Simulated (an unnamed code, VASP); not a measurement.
Two plane-wave programs on InGa2P3

```
CELL_PARAMETERS angstrom
3.96008 0.00000 0.00000
-1.98004 3.42953 0.00000
0.00000 0.00000 9.74039
ATOMIC_POSITIONS crystal
Ga 0.00000 0.00000 0.99322
Ga 0.66667 0.33333 0.67396
In 0.33333 0.66667 0.33507
P 0.66667 0.33333 0.91651
P 0.33333 0.66667 0.59683
P 0.00000 0.00000 0.23440
```

Alike in both runs: task single point; functional r2SCAN; k mesh 12 × 12 × 4; no spin polarisation.

```csv
,VASP,unnamed code
version,VASP 6.6.1,unnamed code
potentials or method,"VASP PAW PBE potentials, release 64 (Ga_d, In_d, P)","plane waves, PAW"
plane-wave cutoff (eV),520,500
occupations,"gaussian, width 0.01 eV",fixed
valence electrons in the cell,54,54
```

The unnamed code gave:

| Item | Value |
| --- | --- |
| gap on the k mesh at the Fermi level (eV) | 1.41 |
| pressure (GPa) | 0.0 |
| traceless stress, the component that is largest in VASP (GPa) | 0.09 |
| rms of the force components (eV/Å) | 0.001 |

Problem. Estimate VASP's values.

Solution. gap on the k mesh at the Fermi level (eV): 1.39; pressure (GPa): -0.1; traceless stress, the component that is largest in VASP (GPa): 0.06; rms of the force components (eV/Å): 0.006.

VASP's potentials were made for PBE, not for r2SCAN. Atom by atom the forces differ by 0.005 eV/Å (rms over components).

Run times:

- unnamed code: 27 s of wall time on 2 threads of an AMD EPYC 7R13 (Zen 3), started by `dft run input.yaml --threads 2 --pin off --max-ram 29491MiB --backend cpu --events-out ev --progress --plain --runs-dir out`.

Each time is that of a single run on a host shared with other jobs, which can slow it. A time includes anything else that the run computed. The unnamed code was a development build. These times show the scale of the cost.
